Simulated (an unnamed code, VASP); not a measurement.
## HfN: VASP beside the unnamed code

File INCAR:

```
PREC = Accurate ; ENCUT = 520
EDIFF = 1E-7 ; ISMEAR = 0
SIGMA = 0.15 ; LREAL = False
LASPH = True ; NELM = 100
ALGO = Normal ; ISIF = 2
LWAVE = False ; LCHARG = False
NBANDS = 23
```

Contents of KPOINTS:

```
regular mesh
0
Gamma
  14 14 10
```

POSCAR

```
HfN
1.0
    0.0000000000     -2.2339756809     -2.2339756809
    0.0000000000      2.2339756809     -2.2339756809
    4.4679513618      0.0000000000      0.0000000000
Hf N
2 2
Direct
    0.5004213252      0.4995786748      0.5000000000
   -0.0004213252      0.0004213252      0.0000000000
    0.5096912425      0.4903087575      0.0000000000
   -0.0096912425      0.0096912425      0.5000000000
```

Input for the unnamed code:

```yaml
crystal:
  lattice:
    - [0.0, -2.2339756809, -2.2339756809]
    - [0.0, 2.2339756809, -2.2339756809]
    - [4.4679513618, 0.0, 0.0]
  atoms:
    - { symbol: Hf, position: [0.5004213252, 0.4995786748, 0.5] }
    - { symbol: Hf, position: [-0.0004213252, 0.0004213252, 0.0] }
    - { symbol: "N", position: [0.5096912425, 0.4903087575, 0.0] }
    - { symbol: "N", position: [-0.0096912425, 0.0096912425, 0.5] }
basis:
  ecutwfc: 520.0
kpoints:
  mp_grid: { grid: [14, 14, 10] }
hamiltonian:
  xc: lda
  pseudopotentials: { kind: paw, paw: { folder: soft_1 } }
scf:
  occupations: { method: gaussian, width: 0.15 }
output:
  forces: true
  stress: true
  eigenvalues: true
```

Change from the starting cell: mode 4 frozen in at +0.000 Å and mode 11 at -0.043 Å (largest displacements).

Alike in both runs: task single point; functional LDA; k mesh 14 × 14 × 10; occupations gaussian, width 0.15 eV; no spin polarisation.

|  | VASP | unnamed code |
| --- | --- | --- |
| version | VASP 6.6.1 | unnamed code |
| potentials or method | VASP PAW LDA potentials, release 64 (Hf_pv, N), cutoff 520 eV | scalar-relativistic, plane waves, PAW |
| valence electrons in the cell | 30 | 62 |

The unnamed code gave:

```
gap on the k mesh at the Fermi level (eV)                     : none
pressure (GPa)                                                : 0.3
traceless stress, the component that is largest in VASP (GPa) : 0.81
rms of the force components (eV/Å)                            : 0.284
```

Q: Estimate VASP's values.

A: gap on the k mesh at the Fermi level (eV): none; pressure (GPa): -0.9; traceless stress, the component that is largest in VASP (GPa): 0.81; rms of the force components (eV/Å): 0.284.

LDA's correlation is that of Perdew and Zunger in VASP and of Perdew and Wang (1992) in the unnamed code. Atom by atom the forces differ by 0.002 eV/Å (rms over components). A gap of «none» marks a metal or a gap that the smearing closes. VASP's potentials hold 30 valence electrons a cell and the unnamed code's 62, so a difference there can come from the potentials and not from the codes.

Spin-orbit coupling is off throughout.

Cost of the runs:

- unnamed code: 37 s of wall time on 2 threads of an Arm Neoverse N1, started by `dft run input.yaml --threads 2 --pin off --max-ram 4096MiB --backend cpu --events-out ev --progress --plain --runs-dir out`.

Each time is that of a single run on a shared host, so it is rough. A time includes anything else that the run computed. The unnamed code was a development build. These times show the scale of the cost.
